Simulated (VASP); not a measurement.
# SrMgCl4 (P2) in VASP: single point with PBE

Aim: the single point of SrMgCl4 with PBE.

All numbers are computed with VASP 6.6.1; they aren't measurements. Logs are shortened: lines on timing, memory, paths and dates and some standing lists are left out, and cuts for length are marked.

### Step 1. The cell of the first run

The structure is monoclinic, space group P2 (No. 3). Conventional cell: a = 5.084 Å, b = 5.063 Å, c = 6.848 Å, α = 90.00°, β = 106.05°, γ = 90.00°. Sr (site symmetry 2) has 8 Cl at 3.04 to 3.10 Å and 2 Mg at 3.98 Å within 4.0 Å. Within 3.1 Å of Mg (site symmetry 2) lie 4 Cl at 2.36 to 2.40 Å. Cl (site symmetry 1) has 1 Mg at 2.36 Å and 2 Sr at 3.04 to 3.10 Å within 3.1 Å. Cl (site symmetry 1) has 1 Mg at 2.40 Å and 2 Sr at 3.07 to 3.09 Å within 3.2 Å.

### Step 2. Single point, PBE

Input file INCAR:

```
SYSTEM = SrMgCl4
PREC = Accurate
ENCUT = 520
EDIFF = 1E-7
ISMEAR = 0
SIGMA = 0.02
LREAL = .FALSE.
LASPH = .TRUE.
NELM = 60
ALGO = Normal
ISIF = 2
LWAVE = .FALSE.
LCHARG = .TRUE.
GGA = PE
LELF = .TRUE.
LVHAR = .TRUE.
NBANDS = 29
```

Input file KPOINTS:

```
regular mesh
0
G
  6 6 4
  0 0 0
```

Input file POSCAR:

```
SrMgCl4
1.0
    5.0837575467      0.0000000000     -0.0200533120
    0.0000000000      5.0634461059      0.0000000000
   -1.8669182733      0.0000000000      6.5881676756
Sr Mg Cl
1 1 4
Direct
    0.5000000000      0.5317013388      0.5000000000
    0.0000000000      0.8440805307      0.0000000000
    0.3867609113      0.0250993760      0.2359705109
    0.1002923192      0.5366341592      0.7644849175
    0.6132390887      0.0250993760      0.7640294891
    0.8997076808      0.5366341592      0.2355150825
```

Potentials or basis: VASP PAW PBE potentials, release 64 (Sr_sv, Mg, Cl).

Started as:

```
cat potpaw_PBE.64/Sr_sv/POTCAR potpaw_PBE.64/Mg/POTCAR potpaw_PBE.64/Cl/POTCAR > POTCAR
mpirun -np 1 vasp_std > vasp.out
```

OUTCAR:

```text
SYSTEM = SrMgCl4
   PREC = Accurate
   ENCUT = 520
   EDIFF = 1E-7
   ISMEAR = 0
   LREAL = .FALSE.
   LASPH = .TRUE.
   NELM = 60
   ISIF = 2
   GGA = PE

 ion  position               nearest neighbor table
   1  0.500  0.532  0.500-   3 3.04   5 3.04   4 3.07   6 3.07   4 3.09   6 3.09   5 3.10   3 3.10
                             2 3.98   2 3.98
   2  0.000  0.844  0.000-   3 2.36   5 2.36   4 2.40   6 2.40   1 3.98   1 3.98
   3  0.387  0.025  0.236-   2 2.36   1 3.04   1 3.10
   4  0.100  0.537  0.764-   2 2.40   1 3.07   1 3.09
   5  0.613  0.025  0.764-   2 2.36   1 3.04   1 3.10
   6  0.900  0.537  0.236-   2 2.40   1 3.07   1 3.09

  LATTYP: Found a simple monoclinic cell.
 ALAT       =     5.0837970975
 B/A-ratio  =     0.9959968914
 C/A-ratio  =     1.3469418223
 COS(beta)  =    -0.2764321744

  Lattice vectors:

 A1 = (   5.0837575467,   0.0000000000,  -0.0200533120)
 A2 = (   0.0000000000,   5.0634461059,   0.0000000000)
 A3 = (  -1.8669182733,   0.0000000000,   6.5881676756)

Analysis of symmetry for initial positions (statically):
=====================================================================
 Subroutine PRICEL returns:
 Original cell was already a primitive cell.

 Routine SETGRP: Setting up the symmetry group for a
 simple monoclinic supercell.

 Subroutine GETGRP returns: Found  2 space group operations
 (whereof  2 operations were pure point group operations)
 out of a pool of  4 trial point group operations.

The static configuration has the point symmetry C_2 .

Analysis of symmetry for dynamics (positions and initial velocities):
=====================================================================
 Subroutine PRICEL returns:
 Original cell was already a primitive cell.

 Routine SETGRP: Setting up the symmetry group for a
 simple monoclinic supercell.

 Subroutine GETGRP returns: Found  2 space group operations
 (whereof  2 operations were pure point group operations)
 out of a pool of  4 trial point group operations.

The dynamic configuration has the point symmetry C_2 .

 Subroutine INISYM returns: Found  2 space group operations
 (whereof  2 operations are pure point group operations),
 and found     1 'primitive' translations

----------------------------------------------------------------------------------------

                                     Primitive cell

  volume of cell :     169.3986

  direct lattice vectors                    reciprocal lattice vectors
     5.083757547  0.000000000 -0.020053312     0.196925018  0.000000000  0.055803515
     0.000000000  5.063446106  0.000000000     0.000000000  0.197493956  0.000000000
    -1.866918273  0.000000000  6.588167676     0.000599408  0.000000000  0.151957129

  length of vectors
     5.083797098  5.063446106  6.847578927     0.204679005  0.197493956  0.151958311

  position of ions in fractional coordinates (direct lattice)
     0.500000000  0.531701339  0.500000000
     0.000000000  0.844080531  0.000000000
     0.386760911  0.025099376  0.235970511
     0.100292319  0.536634159  0.764484917
     0.613239089  0.025099376  0.764029489
     0.899707681  0.536634159  0.235515083

  ion indices of the primitive-cell ions
   primitive index   ion index
                 1           1
                 2           2
                 3           3
                 4           4
                 5           5
                 6           6

----------------------------------------------------------------------------------------

 KPOINTS: regular mesh

Automatic generation of k-mesh.
 Grid dimensions read from file:
 generate k-points for:    6    6    4

 Generating k-lattice:

  Cartesian coordinates                     Fractional coordinates (reciprocal lattice)
     0.032820836  0.000000000  0.009300586     0.166666667  0.000000000  0.000000000
     0.000000000  0.032915659  0.000000000     0.000000000  0.166666667  0.000000000
     0.000149852  0.000000000  0.037989282    -0.000000000  0.000000000  0.250000000

  Length of vectors
     0.034113167  0.032915659  0.037989578

  Shift w.r.t. Gamma in fractional coordinates (k-lattice)
     0.000000000  0.000000000  0.000000000

 Subroutine IBZKPT returns following result:
 ===========================================

 Found     56 irreducible k-points:

 Following reciprocal coordinates:
            Coordinates               Weight
  0.000000  0.000000  0.000000      1.000000
  0.166667  0.000000 -0.000000      2.000000
  0.333333  0.000000 -0.000000      2.000000
  0.500000  0.000000  0.000000      1.000000
  0.000000  0.166667  0.000000      2.000000
  0.166667  0.166667 -0.000000      4.000000
[... 16 lines left out ...]
  0.000000  0.166667  0.250000      4.000000
  0.166667  0.166667  0.250000      4.000000
 [... further k-points ...]
   k-points           NKPTS =     56   k-points in BZ     NKDIM =     56   number of bands    NBANDS=     29
   number of dos      NEDOS =    301   number of ions     NIONS =      6
   total plane-waves  NPLWV =  86400
   dimension x,y,z NGX =    40 NGY =   40 NGZ =   54
   dimension x,y,z NGXF=    80 NGYF=   80 NGZF=  108
   ions per type =               1   1   4
   NGX,Y,Z   is equivalent  to a cutoff of  13.08, 13.13, 13.11 a.u.
   NGXF,Y,Z  is equivalent  to a cutoff of  26.16, 26.27, 26.22 a.u.
 SYSTEM =  SrMgCl4
   PREC   = accura    normal or accurate (medium, high low for compatibility)
   ISTART =      0    job   : 0-new  1-cont  2-samecut
   ICHARG =      2    charge: 1-file 2-atom 10-const
   ISPIN  =      1    spin polarized calculation?
   LNONCOLLINEAR =      F non collinear calculations
   LSORBIT =      F    spin-orbit coupling
   LASPH  =      T    aspherical Exc in radial PAW
   ENCUT  =  520.0 eV  38.22 Ry    6.18 a.u.   9.45  9.41 12.73*2*pi/ulx,y,z
   NELM   =     60;   NELMIN=  2; NELMDL= -5     # of ELM steps
   EDIFF  = 0.1E-06   stopping-criterion for ELM
   LREAL  =      F    real-space projection
   EDIFFG = 0.1E-05   stopping-criterion for IOM
   NSW    =      0    number of steps for IOM
   IBRION =     -1    ionic relax: 0-MD 1-quasi-New 2-CG
   NFREE  =      0    steps in history (QN), initial steepest desc. (CG)
   ISIF   =      2    stress and relaxation
   ISYM   =      2    0-nonsym 1-usesym 2-fastsym
   POTIM  = 0.5000    time-step for ionic-motion
   TEBEG  =    0.0;   TEEND  =   0.0 temperature during run
   PSTRESS=    0.0 pullay stress
   NELECT =      40.0000    total number of electrons
   NUPDOWN=      -1.0000    fix difference up-down
   EMIN   =  10.00;   EMAX   =-10.00  energy-range for DOS
   EFERMI =   0.00;   METHOD = LEGACY
   ISMEAR =     0;   SIGMA  =   0.02  broadening in eV -4-tet -1-fermi 0-gaus
   EFERMI_NEDOS =   21; number of points for ismear=-14 and -15
   IALGO  =     38    algorithm
   IMIX   =      4    mixing-type and parameters
     AMIX     =   0.40;   BMIX     =  1.00
     AMIX_MAG =   1.60;   BMIX_MAG =  1.00
  volume/ion in A,a.u.               =      28.23       190.53
  Fermi-wavevector in a.u.,A,eV,Ry     =   1.011870  1.912158 13.930753  1.023881
  Thomas-Fermi vector in A             =   2.144946
   LORBIT       =      0    0 simple, 1 ext, 2 COOP (PROOUT), +10 PAW based schemes
   GGA     = PE    functional components
   LHFCALC =     F    Hartree Fock is set to
   AEXX    =    0.0000 exact exchange contribution
   IVDW    =     0    specifies the selected vdW correction
   LEPSILON=     F    determine dielectric tensor
   LRPA    =     F    only Hartree local field effects (RPA)
 non-spin polarized calculation
 Gauss-broadening in eV      SIGMA  =   0.02
  energy-cutoff  :      520.00
  volume of cell :      169.40
 maximum number of plane-waves:      4582
 NGX is ok and might be reduce to    40
   NGX = 19   NGY = 19   NGZ = 25

 number of electron      40.0000000 magnetization

 Free energy of the ion-electron system (eV)
  ---------------------------------------------------
  ext. energy  EPLUGINS =         0.00000000
  ---------------------------------------------------
  free energy    TOTEN  =       -23.09091884 eV

  energy without entropy =      -23.09091884  energy(sigma->0) =      -23.09091884

 E-fermi :  -0.2105     XC(G=0):  -7.8927

 val. band max:       -0.4104023918   @ k =   0.5000   0.5000   0.0000
 cond. band min:       4.3626935808   @ k =   0.0000   0.0000   0.0000
 fundamental gap:      4.7730959725
 Fermi energy:        -0.2104699949

 k-point     1 :       0.0000    0.0000    0.0000
  band No.  band energies     occupation
      1     -33.6714      2.00000
      2     -15.7734      2.00000
      3     -15.6549      2.00000
      4     -15.6419      2.00000
      5     -13.7909      2.00000
      6     -13.2748      2.00000
[... 21 lines left out ...]
     28       7.7938      0.00000
     29       7.8257      0.00000

 k-point     2 :       0.1667    0.0000   -0.0000
  band No.  band energies     occupation
      1     -33.6712      2.00000
      2     -15.7625      2.00000
      3     -15.6752      2.00000
      4     -15.6543      2.00000
      5     -13.7341      2.00000
      6     -13.2847      2.00000
[... 21 lines left out ...]
     28       7.8437      0.00000
     29       8.0166      0.00000

 k-point     3 :       0.3333    0.0000   -0.0000
  band No.  band energies     occupation
      1     -33.6709      2.00000
      2     -15.7419      2.00000
      3     -15.7356      2.00000
      4     -15.6535      2.00000
      5     -13.6084      2.00000
      6     -13.3171      2.00000
[... 21 lines left out ...]
     28       7.8262      0.00000
     29       8.2895      0.00000

 k-point     4 :       0.5000    0.0000    0.0000
  band No.  band energies     occupation
      1     -33.6708      2.00000
      2     -15.7670      2.00000
      3     -15.7284      2.00000
      4     -15.6530      2.00000
      5     -13.5248      2.00000
      6     -13.3554      2.00000
[... 597 lines left out ...]
     28       7.7622      0.00000
     29       8.1201      0.00000

 k-point    23 :       0.0000    0.1667    0.2500
  band No.  band energies     occupation
      1     -33.6712      2.00000
      2     -15.7654      2.00000
      3     -15.6904      2.00000
      4     -15.6415      2.00000
      5     -13.6625      2.00000
      6     -13.3449      2.00000
[... 21 lines left out ...]
     28       7.6518      0.00000
     29       7.9446      0.00000

 k-point    24 :       0.1667    0.1667    0.2500
  band No.  band energies     occupation
      1     -33.6711      2.00000
      2     -15.7551      2.00000
      3     -15.6898      2.00000
      4     -15.6739      2.00000
      5     -13.5892      2.00000
      6     -13.3721      2.00000
[... 21 lines left out ...]
     28       7.6268      0.00000
     29       8.2252      0.00000

 [... further k-points ...]

------------------------ aborting loop because EDIFF is reached ----------------------------------------

  FORCE on cell =-STRESS in cart. coord.  units (eV):
  Direction    XX          YY          ZZ          XY          YZ          ZX
  --------------------------------------------------------------------------------------
  -------------------------------------------------------------------------------------
  Total       -0.0398654     -0.0509721     -0.0990099      0.0000000      0.0000000     -0.0287858
  in kB       -0.3770479     -0.4820953     -0.9364387      0.0000000      0.0000000     -0.2722571
  external PRESSURE =      -0.5985273 kB  Pullay stress =       0.0000000 kB

 VOLUME and BASIS-vectors are now :
 -----------------------------------------------------------------------------
  energy-cutoff  :      520.00
  volume of cell :      169.40
      direct lattice vectors                 reciprocal lattice vectors
     5.083757547  0.000000000 -0.020053312     0.196925018  0.000000000  0.055803515
     0.000000000  5.063446106  0.000000000     0.000000000  0.197493956  0.000000000
    -1.866918273  0.000000000  6.588167676     0.000599408  0.000000000  0.151957129

 POSITION                                       TOTAL-FORCE (eV/Angst)
 -----------------------------------------------------------------------------------
      1.60842      2.69224      3.28406         0.000000     -0.001789      0.000000
      0.00000      4.27396      0.00000         0.000000     -0.018020      0.000000
      1.52566      0.12709      1.54686        -0.010565     -0.005492     -0.024550
     -0.91737      2.71722      5.03454        -0.009295      0.015396      0.021281
      1.69118      0.12709      5.02126         0.010565     -0.005492      0.024550
      4.13421      2.71722      1.53357         0.009295      0.015396     -0.021281
 -----------------------------------------------------------------------------------
    total drift:                               -0.000000      0.000013      0.000000

  FREE ENERGIE OF THE ION-ELECTRON SYSTEM (eV)
  ---------------------------------------------------
  free  energy   TOTEN  =       -23.0909188365 eV

  energy  without entropy=      -23.0909188365  energy(sigma->0) =      -23.09091884
```

Run time: 5 min. Hardware: 1 thread of Intel Xeon 8481C, shared host; peak memory 0.45 GiB.

What came out:

```
Free energy            : -23.0909 eV
Pressure               : -0.1 GPa
Largest force          : 0.028 eV/Å
Band gap on the k mesh : 4.77 eV (least direct gap 4.93 eV)
```

Forces on the atoms (eV/Å):
```
Sr   0.000 -0.002  0.000
Mg   0.000 -0.018  0.000
Cl  -0.011 -0.005 -0.025
Cl  -0.009  0.015  0.021
Cl   0.011 -0.005  0.025
Cl   0.009  0.015 -0.021
```

Levels at points of the mesh, in eV from the valence-band top:
```csv
k point,band 16,band 17,band 18,band 19,band 20,band 21,band 22,band 23,band 24,band 25
"(0.00, 0.00, 0.00)",-0.62,-0.54,-0.37,-0.25,-0.16,4.77,5.51,6.44,7.25,7.44
"(0.50, 0.00, 0.00)",-1.09,-1.05,-1.04,-0.41,-0.39,6.12,6.49,6.95,6.98,7.36
"(0.00, 0.50, 0.00)",-1.17,-1.06,-0.94,-0.49,-0.22,6.02,6.56,6.71,7.01,7.19
"(0.50, 0.50, 0.00)",-0.78,-0.50,-0.34,-0.09,0.00,5.53,6.21,6.93,6.96,7.70
"(0.00, 0.00, 0.50)",-1.13,-0.50,-0.37,-0.31,-0.29,5.43,6.04,6.39,6.41,7.29
"(0.50, 0.00, 0.50)",-1.09,-0.98,-0.95,-0.84,-0.62,6.23,6.39,6.63,7.33,7.40
"(0.00, 0.50, 0.50)",-1.26,-1.06,-0.97,-0.72,-0.64,6.07,6.47,7.09,7.48,7.81
"(0.50, 0.50, 0.50)",-1.08,-0.60,-0.33,-0.09,-0.01,6.02,6.21,6.83,6.84,7.01
```

A k mesh can miss the band edges.
